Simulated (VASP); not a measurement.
## MgH4: single point with PBE

The system is MgH4.

```
CELL_PARAMETERS angstrom
3.09867 0.00000 0.00000
-1.54933 2.68352 0.00000
0.00000 0.00000 3.98107
ATOMIC_POSITIONS crystal
Mg 0.00000 0.00000 0.00000
H 0.50000 0.00000 0.50000
H 0.00000 0.50000 0.50000
H 0.50000 0.50000 0.50000
H 0.00000 0.00000 0.50000
```

The cell was generated, and may not be a known phase.

| Quantity | Value |
| --- | --- |
| Program | VASP 6.6.1 |
| Task | single point |
| Functional | PBE |
| Potentials or basis | VASP PAW PBE potentials, release 64 (Mg, H) |
| Cutoff | 600 eV |
| k mesh | 6 × 6 × 4 |
| Occupations | gaussian, width 0.1 eV |
| Spin | no spin polarisation |
| Dipole correction | no |
| Further INCAR settings | ALGO = Normal; EDIFF = 1e-06; NBANDS = 11 |

```
Pressure               : -0.1 GPa
Band gap on the k mesh : zero (bands 3 and 4 overlap by 5.39 eV)
```

Stress tensor (GPa, compression positive):
```
-0.01  0.00  0.00
 0.00 -0.01  0.00
 0.00  0.00 -0.24
```

Levels at points of the mesh, in eV from the Fermi level:
```
           k point  band 1  band 2  band 3  band 4  band 5  band 6
(0.00, 0.00, 0.00)  -12.68   -1.56    0.84    3.95    4.47    4.47
(0.50, 0.00, 0.00)   -7.85   -7.45    1.72    2.05    2.78    4.42
(0.00, 0.00, 0.50)  -12.20   -5.18    4.14    4.77    4.77    9.76
(0.50, 0.00, 0.50)   -7.43   -7.01   -0.54    0.40    2.28    2.36
```

It took 12 s on 1 thread of Intel Xeon 8481C, on a shared host, peak memory 0.16 GiB.

Caveat: the k points lie up to 0.39 Å⁻¹ apart, too coarse for converged energies and pressures of a metal.
